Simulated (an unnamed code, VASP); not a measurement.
HfN in VASP and in the unnamed code

```
CELL_PARAMETERS angstrom
0.00000 2.26281 2.26281
2.26281 0.00000 2.26281
2.26281 2.26281 0.00000
ATOMIC_POSITIONS crystal
Hf 0.00000 0.00000 0.00000
N 0.50000 0.50000 0.50000
```

Alike in both runs: task relaxation of cell and atoms; functional r2SCAN; k mesh 22 × 22 × 22; occupations fermi-dirac, width 0.15 eV; no spin polarisation.

|  | VASP | unnamed code |
| --- | --- | --- |
| version | VASP 6.6.1 | unnamed code |
| potentials or method | VASP PAW PBE potentials, release 64 (Hf_pv, N) | scalar-relativistic, plane waves, PAW |
| plane-wave cutoff (eV) | 600 | 600 |
| valence electrons in the cell | 15 | 31 |

VASP gave:

* gap on the k mesh at the Fermi level, each at its own relaxed structure (eV): none
* relaxed volume (Å³/atom): 11.48
* relaxed length of the cell vector where the two differ most in proportion (Å): 3.191

Question: Which values does the unnamed code return?

Answer: gap on the k mesh at the Fermi level, each at its own relaxed structure (eV): none; relaxed volume (Å³/atom): 11.59; relaxed length of the cell vector where the two differ most in proportion (Å): 3.201.

VASP's potentials were made for PBE, not for r2SCAN. A gap of «none» marks a metal or a gap that the smearing closes. VASP's potentials hold 15 valence electrons a cell and the unnamed code's 31, so a difference there can come from the potentials and not from the codes.

Spin-orbit coupling is off throughout.

Run times:

- unnamed code: 22 s of wall time on 4 threads of an Intel Xeon Platinum 8488C (Sapphire Rapids), started by `dft run input.yaml --threads 4 --pin off --max-ram 10240MiB --backend cpu --events-out ev --progress --plain --runs-dir out`.

Each time is that of a single run on a host shared with other jobs, which can slow it. The unnamed code's time covers its whole relaxation, of 4 steps. The unnamed code was a development build.
